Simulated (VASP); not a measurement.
# CO2 (I-42d) in VASP: notebook, part 2 of 2

VASP 6.6.1. The steps go on from the part before.

## (4) Single point, r2SCAN

File POSCAR:

```
CO2
1.0
   -1.9548155986      1.9548155986      2.9675093559
    1.9548155986     -1.9548155986      2.9675093559
    1.9548155986      1.9548155986     -2.9675093559
C O
2 4
Direct
    0.0000000000      0.0000000000      0.0000000000
    0.7500000000      0.2500000000      0.5000000000
    0.3750000000      0.2923486537      0.4173486537
    1.0423486537      0.6250000000      0.9173486537
    0.7076513463      0.1250000000      0.0826513463
    0.8750000000     -0.0423486537      0.5826513463
```

File INCAR.step1:

```
SYSTEM = CO2
PREC     = Accurate       ! precision mode
ENCUT    = 520            ! plane-wave cutoff, eV
ISMEAR   = 0              ! smearing method
SIGMA    = 0.02           ! smearing width, eV
LREAL    = .FALSE.        ! projectors in reciprocal space
LASPH    = .TRUE.         ! aspherical terms in the spheres
NELM     = 60             ! most SCF steps
NBANDS   = 25             ! bands
GGA      = PE             ! functional
ALGO     = Normal         ! electronic algorithm
EDIFF    = 1E-4           ! SCF threshold, eV
LWAVE    = .TRUE.         ! write WAVECAR
LCHARG   = .FALSE.        ! write CHGCAR
```

File INCAR.step2:

```
SYSTEM = CO2
PREC     = Accurate       ! precision mode
ENCUT    = 520            ! plane-wave cutoff, eV
EDIFF    = 1E-6           ! SCF threshold, eV
ISMEAR   = 0              ! smearing method
SIGMA    = 0.02           ! smearing width, eV
LREAL    = .FALSE.        ! projectors in reciprocal space
LASPH    = .TRUE.         ! aspherical terms in the spheres
NELM     = 60             ! most SCF steps
ALGO     = Normal         ! electronic algorithm
ISIF     = 2              ! what is computed and relaxed
LWAVE    = .FALSE.        ! write WAVECAR
LCHARG   = .TRUE.         ! write CHGCAR
METAGGA  = R2SCAN         ! meta-GGA
LMIXTAU  = .TRUE.       
LELF     = .TRUE.         ! ELF
LVHAR    = .TRUE.       
NBANDS   = 25             ! bands
ISTART   = 1
```

File KPOINTS:

```
regular mesh
0
G
  8 8 8
  0 0 0
```

Potentials or basis: VASP PAW PBE potentials, release 64 (C, O).

Launch:

```sh
cat potpaw_PBE.64/C/POTCAR potpaw_PBE.64/O/POTCAR > POTCAR
cp INCAR.step1 INCAR
mpirun -np 1 vasp_std > vasp.out
cp INCAR.step2 INCAR
mpirun -np 1 vasp_std > vasp.out
```

OUTCAR:

```text
SYSTEM = CO2
   PREC = Accurate
   ENCUT = 520
   EDIFF = 1E-6
   ISMEAR = 0
   LREAL = .FALSE.
   LASPH = .TRUE.
   NELM = 60
   ISIF = 2
   METAGGA = R2SCAN
   ISTART = 1

 ion  position               nearest neighbor table
   1  0.000  0.000  0.000-   5 1.39   6 1.39   3 1.39   4 1.39
   2  0.750  0.250  0.500-   5 1.39   6 1.39   3 1.39   4 1.39
   3  0.375  0.292  0.417-   1 1.39   2 1.39
   4  0.042  0.625  0.917-   1 1.39   2 1.39
   5  0.708  0.125  0.083-   1 1.39   2 1.39
   6  0.875  0.958  0.583-   1 1.39   2 1.39

  LATTYP: Found a body centered tetragonal cell.
 ALAT       =     3.9096311972
 C/A-ratio  =     1.5180507860

  Lattice vectors:

 A1 = (  -1.9548155986,   1.9548155986,   2.9675093559)
 A2 = (   1.9548155986,  -1.9548155986,   2.9675093559)
 A3 = (   1.9548155986,   1.9548155986,  -2.9675093559)

Analysis of symmetry for initial positions (statically):
=====================================================================
 Subroutine PRICEL returns:
 Original cell was already a primitive cell.

 Routine SETGRP: Setting up the symmetry group for a
 body centered tetragonal supercell.

 Subroutine GETGRP returns: Found  8 space group operations
 (whereof  4 operations were pure point group operations)
 out of a pool of 16 trial point group operations.

The static configuration has the point symmetry S_4 .
 The point group associated with its full space group is D_2d.

Analysis of symmetry for dynamics (positions and initial velocities):
=====================================================================
 Subroutine PRICEL returns:
 Original cell was already a primitive cell.

 Routine SETGRP: Setting up the symmetry group for a
 body centered tetragonal supercell.

 Subroutine GETGRP returns: Found  8 space group operations
 (whereof  4 operations were pure point group operations)
 out of a pool of 16 trial point group operations.

The dynamic configuration has the point symmetry S_4 .
[... 129 lines left out ...]
  volume/ion in A,a.u.               =       7.56        51.02
  Fermi-wavevector in a.u.,A,eV,Ry     =   1.457371  2.754033 28.897844  2.123932
  Thomas-Fermi vector in A             =   2.574181
   LORBIT       =      0    0 simple, 1 ext, 2 COOP (PROOUT), +10 PAW based schemes
   METAGGA = R2SCAN    functional components
   LHFCALC =     F    Hartree Fock is set to
   AEXX    =    0.0000 exact exchange contribution
   IVDW    =     0    specifies the selected vdW correction
   LEPSILON=     F    determine dielectric tensor
   LRPA    =     F    only Hartree local field effects (RPA)
 non-spin polarized calculation
 Gauss-broadening in eV      SIGMA  =   0.02
  energy-cutoff  :      520.00
  volume of cell :       45.36
 maximum number of plane-waves:      1234
   NGX = 15   NGY = 15   NGZ = 15

 number of electron      31.9999977 magnetization

 Free energy of the ion-electron system (eV)
  ---------------------------------------------------
  ext. energy  EPLUGINS =         0.00000000
  ---------------------------------------------------
  free energy    TOTEN  =       -49.36596615 eV

  energy without entropy =      -49.36596615  energy(sigma->0) =      -49.36596615

 E-fermi :   2.2366     XC(G=0): -12.0648

 val. band max:        2.0218753528   @ k =   0.5000  -0.0000   0.0000
 cond. band min:      10.4997465521   @ k =   0.0000   0.0000   0.0000
 fundamental gap:      8.4778711993
 Fermi energy:         2.2365654077

 k-point     1 :       0.0000    0.0000    0.0000
  band No.  band energies     occupation
      1     -23.4042      2.00000
      2     -18.0448      2.00000
      3     -18.0448      2.00000
      4     -17.3318      2.00000
      5     -13.1962      2.00000
      6      -7.9574      2.00000
[... 661 lines left out ...]
     24      17.6123      0.00000
     25      18.4893      0.00000

 [... further k-points ...]

------------------------ aborting loop because EDIFF is reached ----------------------------------------

  FORCE on cell =-STRESS in cart. coord.  units (eV):
  Direction    XX          YY          ZZ          XY          YZ          ZX
  --------------------------------------------------------------------------------------
  -------------------------------------------------------------------------------------
  Total        0.6699842      0.6699842      0.5535142      0.0000000      0.0000000      0.0000000
  in kB       23.6652682     23.6652682     19.5513015      0.0000000      0.0000000      0.0000000
  external PRESSURE =      22.2939460 kB  Pullay stress =       0.0000000 kB

 VOLUME and BASIS-vectors are now :
 -----------------------------------------------------------------------------
  energy-cutoff  :      520.00
  volume of cell :       45.36
      direct lattice vectors                 reciprocal lattice vectors
    -1.954815599  1.954815599  2.967509356     0.000000000  0.255778601  0.168491465
     1.954815599 -1.954815599  2.967509356     0.255778601  0.000000000  0.168491465
     1.954815599  1.954815599 -2.967509356     0.255778601  0.255778601  0.000000000

 POSITION                                       TOTAL-FORCE (eV/Angst)
 -----------------------------------------------------------------------------------
      0.00000      0.00000      0.00000         0.000000     -0.000000      0.000000
     -0.00000      1.95482      1.48375         0.000000     -0.000000     -0.000000
      0.65427      0.97741      0.74188         0.128983     -0.000000     -0.000000
      2.93222      0.65427     -0.74188         0.000000      0.128983     -0.000000
     -0.97741      1.30054      2.22563         0.000000     -0.128983      0.000000
      1.30054      0.97741      3.70939        -0.128983     -0.000000      0.000000
 -----------------------------------------------------------------------------------
    total drift:                                0.000002      0.000002      0.000002

  FREE ENERGIE OF THE ION-ELECTRON SYSTEM (eV)
  ---------------------------------------------------
  free  energy   TOTEN  =       -49.3659661508 eV

  energy  without entropy=      -49.3659661508  energy(sigma->0) =      -49.36596615
```

Wall time 7.1 min (1 thread of Intel Xeon 8259CL, shared host); peak memory 0.19 GiB.

What came out:

| Quantity | Value |
| --- | --- |
| Free energy | -49.3660 eV |
| Pressure | 2.2 GPa |
| Largest force | 0.129 eV/Å |
| Band gap on the k mesh | 8.48 eV (least direct gap 8.88 eV) |

Forces on the atoms (eV/Å):
```
C    0.000  0.000  0.000
C    0.000  0.000  0.000
O    0.129  0.000  0.000
O    0.000  0.129  0.000
O    0.000 -0.129  0.000
O   -0.129  0.000  0.000
```

Caveat: the PAW data sets were made with another functional, which shifts forces and pressure a little. A k mesh can miss the band edges.

## (5) Single point, r2SCAN

POSCAR is that of step 4.

File INCAR.step1:

```
PREC = Accurate
ENCUT = 520
ISMEAR = 0
SIGMA = 0.02
LREAL = F
LASPH = T
NELM = 100
NBANDS = 25
GGA = PE
ALGO = Normal
EDIFF = 1E-4
LWAVE = T
LCHARG = F
```

File INCAR.step2:

```
PREC = Accurate
ENCUT = 520
EDIFF = 1E-6
ISMEAR = 0
SIGMA = 0.02
LREAL = F
LASPH = T
NELM = 100
ALGO = Normal
ISIF = 2
LWAVE = F
LCHARG = F
METAGGA = R2SCAN
LMIXTAU = T
NBANDS = 25
ISTART = 1
```

File KPOINTS:

```
regular mesh
0
Gamma
  8 8 8
```

Potentials or basis: VASP PAW PBE potentials, release 64 (C, O).

Launch:

```sh
cat potpaw_PBE.64/C/POTCAR potpaw_PBE.64/O/POTCAR > POTCAR
cp INCAR.step1 INCAR
mpirun -np 1 vasp_std > vasp.out
cp INCAR.step2 INCAR
mpirun -np 1 vasp_std > vasp.out
```

OUTCAR:

```text
PREC = Accurate
   ENCUT = 520
   EDIFF = 1E-6
   ISMEAR = 0
   LREAL = F
   LASPH = T
   NELM = 100
   ISIF = 2
   METAGGA = R2SCAN
   ISTART = 1

 ion  position               nearest neighbor table
   1  0.000  0.000  0.000-   5 1.39   6 1.39   3 1.39   4 1.39
   2  0.750  0.250  0.500-   5 1.39   6 1.39   3 1.39   4 1.39
   3  0.375  0.292  0.417-   1 1.39   2 1.39
   4  0.042  0.625  0.917-   1 1.39   2 1.39
   5  0.708  0.125  0.083-   1 1.39   2 1.39
   6  0.875  0.958  0.583-   1 1.39   2 1.39

  LATTYP: Found a body centered tetragonal cell.
 ALAT       =     3.9096311972
 C/A-ratio  =     1.5180507860

  Lattice vectors:

 A1 = (  -1.9548155986,   1.9548155986,   2.9675093559)
 A2 = (   1.9548155986,  -1.9548155986,   2.9675093559)
 A3 = (   1.9548155986,   1.9548155986,  -2.9675093559)

Analysis of symmetry for initial positions (statically):
=====================================================================
 Subroutine PRICEL returns:
 Original cell was already a primitive cell.

 Routine SETGRP: Setting up the symmetry group for a
 body centered tetragonal supercell.

 Subroutine GETGRP returns: Found  8 space group operations
 (whereof  4 operations were pure point group operations)
 out of a pool of 16 trial point group operations.

The static configuration has the point symmetry S_4 .
 The point group associated with its full space group is D_2d.

Analysis of symmetry for dynamics (positions and initial velocities):
=====================================================================
 Subroutine PRICEL returns:
 Original cell was already a primitive cell.

 Routine SETGRP: Setting up the symmetry group for a
 body centered tetragonal supercell.

 Subroutine GETGRP returns: Found  8 space group operations
 (whereof  4 operations were pure point group operations)
[... 130 lines left out ...]
     AMIX     =   0.40;   BMIX     =  1.00
     AMIX_MAG =   1.60;   BMIX_MAG =  1.00
  volume/ion in A,a.u.               =       7.56        51.02
  Fermi-wavevector in a.u.,A,eV,Ry     =   1.457371  2.754033 28.897844  2.123932
  Thomas-Fermi vector in A             =   2.574181
   LORBIT       =      0    0 simple, 1 ext, 2 COOP (PROOUT), +10 PAW based schemes
   METAGGA = R2SCAN    functional components
   LHFCALC =     F    Hartree Fock is set to
   AEXX    =    0.0000 exact exchange contribution
   IVDW    =     0    specifies the selected vdW correction
   LEPSILON=     F    determine dielectric tensor
   LRPA    =     F    only Hartree local field effects (RPA)
 non-spin polarized calculation
 Gauss-broadening in eV      SIGMA  =   0.02
  energy-cutoff  :      520.00
  volume of cell :       45.36
 maximum number of plane-waves:      1234
   NGX = 15   NGY = 15   NGZ = 15

 number of electron      31.9999977 magnetization

 Free energy of the ion-electron system (eV)
  ---------------------------------------------------
  ext. energy  EPLUGINS =         0.00000000
  ---------------------------------------------------
  free energy    TOTEN  =       -49.36596615 eV

  energy without entropy =      -49.36596615  energy(sigma->0) =      -49.36596615

 E-fermi :   2.2366     XC(G=0): -12.0648

 val. band max:        2.0218753528   @ k =   0.5000  -0.0000   0.0000
 cond. band min:      10.4997465521   @ k =   0.0000   0.0000   0.0000
 fundamental gap:      8.4778711993
 Fermi energy:         2.2365654077

 k-point     1 :       0.0000    0.0000    0.0000
  band No.  band energies     occupation
      1     -23.4042      2.00000
      2     -18.0448      2.00000
      3     -18.0448      2.00000
      4     -17.3318      2.00000
      5     -13.1962      2.00000
      6      -7.9574      2.00000
[... 661 lines left out ...]
     24      17.6123      0.00000
     25      18.4893      0.00000

 [... further k-points ...]

------------------------ aborting loop because EDIFF is reached ----------------------------------------

  FORCE on cell =-STRESS in cart. coord.  units (eV):
  Direction    XX          YY          ZZ          XY          YZ          ZX
  --------------------------------------------------------------------------------------
  -------------------------------------------------------------------------------------
  Total        0.6699842      0.6699842      0.5535142      0.0000000      0.0000000      0.0000000
  in kB       23.6652682     23.6652682     19.5513015      0.0000000      0.0000000      0.0000000
  external PRESSURE =      22.2939460 kB  Pullay stress =       0.0000000 kB

 VOLUME and BASIS-vectors are now :
 -----------------------------------------------------------------------------
  energy-cutoff  :      520.00
  volume of cell :       45.36
      direct lattice vectors                 reciprocal lattice vectors
    -1.954815599  1.954815599  2.967509356     0.000000000  0.255778601  0.168491465
     1.954815599 -1.954815599  2.967509356     0.255778601  0.000000000  0.168491465
     1.954815599  1.954815599 -2.967509356     0.255778601  0.255778601  0.000000000

 POSITION                                       TOTAL-FORCE (eV/Angst)
 -----------------------------------------------------------------------------------
      0.00000      0.00000      0.00000         0.000000     -0.000000      0.000000
     -0.00000      1.95482      1.48375         0.000000     -0.000000     -0.000000
      0.65427      0.97741      0.74188         0.128983     -0.000000     -0.000000
      2.93222      0.65427     -0.74188         0.000000      0.128983     -0.000000
     -0.97741      1.30054      2.22563         0.000000     -0.128983      0.000000
      1.30054      0.97741      3.70939        -0.128983     -0.000000      0.000000
 -----------------------------------------------------------------------------------
    total drift:                                0.000002      0.000002      0.000002

  FREE ENERGIE OF THE ION-ELECTRON SYSTEM (eV)
  ---------------------------------------------------
  free  energy   TOTEN  =       -49.3659661508 eV

  energy  without entropy=      -49.3659661508  energy(sigma->0) =      -49.36596615
```

Run time: 6.9 min. Hardware: 1 thread of Intel Xeon 8259CL, shared host; peak memory 0.19 GiB.

What came out:

- Free energy: -49.3660 eV
- Pressure: 2.2 GPa
- Largest force: 0.129 eV/Å
- Band gap on the k mesh: 8.48 eV (least direct gap 8.88 eV)

Forces on the atoms (eV/Å):
```
C    0.000  0.000  0.000
C    0.000  0.000  0.000
O    0.129  0.000  0.000
O    0.000  0.129  0.000
O    0.000 -0.129  0.000
O   -0.129  0.000  0.000
```

Caveat: the PAW data sets were made with another functional, which shifts forces and pressure a little. A k mesh can miss the band edges.

## (6) The runs side by side

```tsv
cell	k mesh	smearing	gap on the mesh (eV)	pressure (GPa)	largest force (eV/Å)
a = 4.055 Å, angles 122.3, 122.3, 86.1°, 6 atoms, atomic positions A	6 × 6 × 6	gaussian 0.1 eV	8.47	2.0	0.11
a = 4.612 Å, angles 121.5, 121.5, 87.4°, 6 atoms, atomic positions B	6 × 6 × 6	gaussian 0.1 eV	5.30	-30.9	0.34
a = 4.056 Å, angles 122.4, 122.4, 85.9°, 6 atoms, atomic positions A	8 × 8 × 8	gaussian 0.02 eV	8.48	2.2	0.13
```

Alike in all rows: task single point; level r2SCAN; potentials or basis VASP PAW PBE potentials, release 64 (C, O); no spin polarisation; cutoff (eV) 520.

Caveats: the PAW data sets were made with another functional, which shifts forces and pressure a little; the stress differs along the axes, from -37 to -28 GPa (at least some runs).

Total energies depend on the potentials used, so only differences within one code and one set of settings carry meaning.
